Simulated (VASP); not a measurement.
Wanted: the native input for a VASP 6.6.1 run.

| Property | Result |
| --- | --- |
| Task | single point |
| Functional | HSE06 |
| Potentials or basis | VASP PAW PBE potentials, release 64 (Mg, Se) |
| Cutoff | 520 eV |
| k mesh | 6 × 6 × 6 |
| Occupations | gaussian, width 0.01 eV |
| Spin | no spin polarisation |
| Dipole correction | no |
| Grid for exact exchange (PRECFOCK) | Normal |
| Further INCAR settings | ALGO = Normal; EDIFF = 1e-06; NBANDS = 11 |
| Share of exact exchange | 0.25 |
| Screening parameter | 0.2079 1/Å |

The system is MgSe.

```
CELL_PARAMETERS angstrom
0.03492 2.97873 2.97873
2.97873 0.03492 2.97873
2.97873 2.97873 0.03492
ATOMIC_POSITIONS crystal
Mg 0.00110 0.00110 0.00110
Se 0.24890 0.24890 0.24890
```

This cell differs from its parent crystal: epitaxial 111 strain -1.0%.

These files were run (other wordings do the same):

POSCAR

```
MgSe
1.0
    0.0349227094      2.9787287807      2.9787287807
    2.9787287807      0.0349227094      2.9787287807
    2.9787287807      2.9787287807      0.0349227094
Mg Se
1 1
Direct
    0.0011017128      0.0011017128      0.0011017128
    0.2488982872      0.2488982872      0.2488982872
```

INCAR.step1

```
SYSTEM = MgSe
PREC = Accurate
ENCUT = 520
EDIFF = 1E-5
ISMEAR = 0
SIGMA = 0.01
LREAL = .FALSE.
LASPH = .TRUE.
NELM = 120
ALGO = Normal
ISIF = 2
LWAVE = .TRUE.
LCHARG = .FALSE.
GGA = PE
NBANDS = 11
GGA_COMPAT = .FALSE.
```

INCAR.step2

```
SYSTEM = MgSe
PREC = Accurate
ENCUT = 520
EDIFF = 1E-6
ISMEAR = 0
SIGMA = 0.01
LREAL = .FALSE.
LASPH = .TRUE.
NELM = 120
ALGO = Normal
ISIF = 2
LWAVE = .FALSE.
LCHARG = .FALSE.
GGA = PE
LHFCALC = .TRUE.
HFSCREEN = 0.2079
PRECFOCK = Normal
ISTART = 1
NBANDS = 11
GGA_COMPAT = .FALSE.
```

KPOINTS

```
regular mesh
0
G
  6 6 6
  0 0 0
```

Potentials or basis: VASP PAW PBE potentials, release 64 (Mg, Se).

Command:

```sh
$ cat potpaw_PBE.64/Mg/POTCAR potpaw_PBE.64/Se/POTCAR > POTCAR
$ cp INCAR.step1 INCAR
$ mpirun -np 1 vasp_std > vasp.out
$ cp INCAR.step2 INCAR
$ mpirun -np 1 vasp_std > vasp.out
```

It gave:

```json
{"Pressure": "0.6 GPa", "Band gap on the k mesh": "3.62 eV"}
```

Caveat: the cell differs from its parent crystal (epitaxial 111 strain -1.0%); the structure was generated, so it needn't be the stable form of MgSe; the PAW data sets were made with another functional, which shifts forces and pressure a little.

Wall time 11 min on 1 thread of Intel(R) Xeon(R) 6975P-C (Granite Rapids), with other jobs on the host, peak memory 0.31 GiB.
